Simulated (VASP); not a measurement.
# MnS (Fm-3m) in VASP: a series of runs, part 2 of 2

VASP 6.6.1. The steps go on from the part before.

**4. Relaxation of cell and atoms, revPBE+D3(BJ), collinear spin, ferromagnetic start**

This run uses another cell than the first one, of 17.67 Å³/atom.

Contents of INCAR:

```
PREC = Accurate ; ENCUT = 600
EDIFF = 1E-6 ; ISMEAR = -1
SIGMA = 0.05 ; LREAL = F
LASPH = T ; NELM = 150
ALGO = Normal ; ISIF = 3
LWAVE = F ; LCHARG = F
ISPIN = 2 ; MAGMOM = 4 0
LORBIT = 11 ; LMAXMIX = 4
GGA = RE ; IVDW = 12
IBRION = 2 ; NSW = 60
EDIFFG = -0.01
```

Contents of KPOINTS:

```
Automatic mesh
0
Gamma
  9 9 9
```

Contents of POSCAR:

```
MnS
1.0
    0.0000000000      2.6045000000      2.6045000000
    2.6045000000      0.0000000000      2.6045000000
    2.6045000000      2.6045000000      0.0000000000
Mn S
1 1
Direct
    0.0000000000      0.0000000000      0.0000000000
    0.5000000000      0.5000000000      0.5000000000
```

Potentials or basis: VASP PAW PBE potentials, release 64 (Mn_pv, S).

Command:

```bash
$ cat potpaw_PBE.64/Mn_pv/POTCAR potpaw_PBE.64/S/POTCAR > POTCAR
$ mpirun -np 1 vasp_std > vasp.out
```

OUTCAR:

```text
PREC = Accurate
   ENCUT = 600
   EDIFF = 1E-6
   ISMEAR = -1
   LREAL = F
   LASPH = T
   NELM = 150
   ISIF = 3
   ISPIN = 2
   LORBIT = 11
   GGA = RE
   IVDW = 12
   IBRION = 2
   NSW = 60
   EDIFFG = -0.01
 IVDW          = 12

 ion  position               nearest neighbor table
   1  0.000  0.000  0.000-   2 2.60   2 2.60   2 2.60   2 2.60   2 2.60   2 2.60
   2  0.500  0.500  0.500-   1 2.60   1 2.60   1 2.60   1 2.60   1 2.60   1 2.60

  LATTYP: Found a face centered cubic cell.
 ALAT       =     5.2090000000

  Lattice vectors:

 A1 = (   0.0000000000,   2.6045000000,   2.6045000000)
 A2 = (   2.6045000000,   0.0000000000,   2.6045000000)
 A3 = (   2.6045000000,   2.6045000000,   0.0000000000)

Analysis of symmetry for initial positions (statically):
=====================================================================
 Subroutine PRICEL returns:
[... 828 lines left out ...]
      6       3.8893      1.00000
      7       4.1357      1.00000
      8       4.1357      1.00000
      9       4.9767      1.00000
     10       5.4683      1.00000
     11       5.4683      1.00000
     12       6.1567      1.00000
     13       9.2731      0.00000
     14      13.6702      0.00000
     15      18.9580      0.00000

 [... further k-points ...]

 spin component 2

 k-point     1 :       0.0000    0.0000    0.0000
  band No.  band energies     occupation
      1     -38.3056      1.00000
      2     -38.3056      1.00000
      3     -38.3056      1.00000
      4      -7.0916      1.00000
      5       6.1825      1.00000
      6       6.1825      1.00000
      7       6.1825      1.00000
      8       8.0512      0.53613
      9       8.0512      0.53612
     10       8.0512      0.53612
     11       8.1390      0.16625
     12       8.1390      0.16625
     13      11.6300      0.00000
     14      17.8645      0.00000
[... 448 lines left out ...]
  FREE ENERGIE OF THE ION-ELECTRON SYSTEM (eV)
  ---------------------------------------------------
  free  energy   TOTEN  =       -15.2541896857 eV

  energy  without entropy=      -15.2446418092  energy(sigma->0) =      -15.24941575

 reached required accuracy - stopping structural energy minimisation

 total charge

# of ion       s       p       d       tot
------------------------------------------
    1        0.232   6.197   4.979  11.409
    2        1.330   2.433   0.000   3.763
--------------------------------------------------
tot          1.562   8.630   4.979  15.171

 magnetization (x)

# of ion       s       p       d       tot
------------------------------------------
    1        0.053   0.045   3.946   4.043
    2        0.027   0.053   0.000   0.080
--------------------------------------------------
tot          0.080   0.097   3.946   4.123
```

CONTCAR:

```text
MnS
   1.00000000000000
    -0.0000000000000000    2.5103420787701856    2.5103420787701856
     2.5103420787701856   -0.0000000000000000    2.5103420787701856
     2.5103420787701856    2.5103420787701856   -0.0000000000000000
  Mn              S
     1     1
Direct
     0.0000000000000000    0.0000000000000000    0.0000000000000000
     0.5000000000000000    0.5000000000000000    0.5000000000000000

  0.00000000E+00  0.00000000E+00  0.00000000E+00
  0.00000000E+00  0.00000000E+00  0.00000000E+00
```

Run time: 7.9 min. Hardware: 1 thread of Intel Xeon Platinum 8488C (Sapphire Rapids), shared host; peak memory 0.22 GiB.

What came out:

- Free energy: -15.2542 eV
- Relaxed volume: 15.82 Å³/atom
- Relaxed cell: a = 3.550 Å, b = 3.550 Å, c = 3.550 Å, α = 60.00°, β = 60.00°, γ = 60.00°
- Space group after relaxing (to 0.1 Å): Fm-3m (No. 225)
- Energy gained by relaxing: 61.4 meV/atom
- Ionic steps: 16
- Pressure after relaxing: 0.0 GPa
- Net moment: 4.42 μB per cell
- Site moments: Mn +4.04; S +0.08 μB
- Valence electrons inside the program's atomic spheres: Mn 11.41; S 3.76
- Dispersion energy per atom: -0.889 eV

Step by step:
```csv
step,energy change (eV),largest force (eV/Å),pressure (GPa),volume (Å³)
1,0.0000,0.0000,-7.68,35.33
2,0.1954,0.0000,286.14,31.18
3,-0.0061,0.0000,-7.61,35.21
4,-0.0117,0.0000,-7.44,35.09
5,-0.0879,0.0000,-4.79,33.09
6,-0.1137,0.0000,-3.74,32.13
7,-0.1228,0.0000,-0.50,31.65
8,-0.1221,0.0000,4.09,31.58
9,-0.0777,0.0000,-5.23,33.42
10,-0.1082,0.0000,-3.97,32.35
11,-0.1173,0.0000,-3.53,31.97
12,-0.1213,0.0000,-2.92,31.77
13,-0.1226,0.0000,-1.25,31.68
14,-0.1228,0.0000,0.57,31.63
15,-0.1228,0.0000,-0.18,31.64
16,-0.1228,0.0000,-0.02,31.64
```

Final structure:
```
CELL_PARAMETERS angstrom
0.00000 2.51034 2.51034
2.51034 0.00000 2.51034
2.51034 2.51034 0.00000
ATOMIC_POSITIONS crystal
Mn 0.00000 0.00000 0.00000
S 0.50000 0.50000 0.50000
```

Levels at points of the mesh, in eV from the Fermi level:
Spin up:
| k point | band 9 | band 10 | band 11 | band 12 | band 13 | band 14 | band 15 |
| --- | --- | --- | --- | --- | --- | --- | --- |
| (0.00, 0.00, 0.00) | -3.39 | -2.07 | -2.07 | -2.07 | 2.60 | 8.76 | 8.76 |
Spin down:
| k point | band 5 | band 6 | band 7 | band 8 | band 9 | band 10 |
| --- | --- | --- | --- | --- | --- | --- |
| (0.00, 0.00, 0.00) | -1.88 | -1.88 | -1.88 | -0.01 | -0.01 | -0.01 |

Caveat: the PAW data sets were made with another functional, which shifts forces and pressure a little; a cell with one magnetic atom can't hold antiferromagnetic order, which such compounds often take; semilocal functionals often make such compounds metallic where correlation or magnetic order opens a gap, which also shifts bond lengths. With open d or f shells a metallic result of revPBE can be an artefact of self-interaction; +U or a hybrid may open a gap.

**5. Single point, revPBE, collinear spin, ferromagnetic start**

This run uses another cell than the first one, of 17.48 Å³/atom.

Contents of INCAR:

```
PREC = Accurate ; ENCUT = 520
EDIFF = 1E-7 ; ISMEAR = -1
SIGMA = 0.05 ; LREAL = False
LASPH = True ; NELM = 150
ALGO = Normal ; ISIF = 2
LWAVE = False ; LCHARG = False
ISPIN = 2 ; MAGMOM = 4 0
LORBIT = 11 ; LMAXMIX = 4
GGA = RE ; NBANDS = 20
```

Contents of KPOINTS:

```
regular mesh
0
Gamma
  7 7 7
```

Contents of POSCAR:

```
MnS
1.0
    0.0000000000      2.5953323825      2.5953323825
    2.5953323825      0.0000000000      2.5953323825
    2.5953323825      2.5953323825      0.0000000000
Mn S
1 1
Direct
    0.0000000000      0.0000000000      0.0000000000
    0.5000000000      0.5000000000      0.5000000000
```

Command:

```bash
$ cat potpaw_PBE.64/Mn_pv/POTCAR potpaw_PBE.64/S/POTCAR > POTCAR
$ mpirun -np 1 vasp_std > vasp.out
```

It took 14 s on 1 thread of Intel Xeon 8481C, shared host; peak memory 0.18 GiB.

The run converged. Its results:

```yaml
Free_energy: -13.5500 eV
Pressure: -0.1 GPa
Net_moment: 4.71 μB per cell
Site_moments: Mn +4.26; S +0.10 μB
Valence_electrons_inside_the_program's_atomic_spheres: Mn 11.30; S 3.75
```

Levels at points of the mesh, in eV from the Fermi level:
Spin up:
```
           k point  band 10  band 11  band 12  band 13  band 14  band 15
(0.00, 0.00, 0.00)    -1.97    -1.97    -1.97     1.77     8.52     8.52
```
Spin down:
| k point | band 5 | band 6 | band 7 | band 8 | band 9 | band 10 |
| --- | --- | --- | --- | --- | --- | --- |
| (0.00, 0.00, 0.00) | -1.76 | -1.76 | -1.76 | 0.30 | 0.30 | 0.30 |

Caveat: the PAW data sets were made with another functional, which shifts forces and pressure a little; a cell with one magnetic atom can't hold antiferromagnetic order, which such compounds often take; semilocal functionals often make such compounds metallic where correlation or magnetic order opens a gap, which also shifts bond lengths. With open d or f shells a metallic result of revPBE can be an artefact of self-interaction; +U or a hybrid may open a gap.

**6. The runs side by side**

| task | level | cell | k mesh | cutoff (eV) | gap on the mesh (eV) | pressure (GPa) | moment (μB) |
| --- | --- | --- | --- | --- | --- | --- | --- |
| single point | r2SCAN+D4 | a = 3.732 Å, angles 60.0°, 2 atoms | 9 × 9 × 9 | 520 | 0.19 | -3.6 | 4.99 |
| single point | r2SCAN+D4 | a = 3.756 Å, angles 60.0°, 2 atoms | 9 × 9 × 9 | 520 | 0.32 | -5.0 | 5.00 |
| relaxation of cell and atoms | revPBE+D3(BJ) | relaxed from a = 3.683 Å, angles 60.0°, 2 atoms | 9 × 9 × 9 | 600 | none | 0.0 | 4.42 |
| single point | revPBE | a = 3.670 Å, angles 60.0°, 2 atoms | 7 × 7 × 7 | 520 | none | -0.1 | 4.71 |

Alike in all rows: potentials or basis VASP PAW PBE potentials, release 64 (Mn_pv, S); spin collinear, ferromagnetic start; smearing fermi-dirac 0.05 eV.

Caveats: the PAW data sets were made with another functional, which shifts forces and pressure a little; a cell with one magnetic atom can't hold antiferromagnetic order, which such compounds often take; the cell stands under tension (at least some runs); an odd mesh through Γ misses points on the zone boundary, where band edges can lie (at least some runs); semilocal functionals often make such compounds metallic where correlation or magnetic order opens a gap, which also shifts bond lengths (at least some runs).

Absolute energies hang on the potentials; compare differences alone.
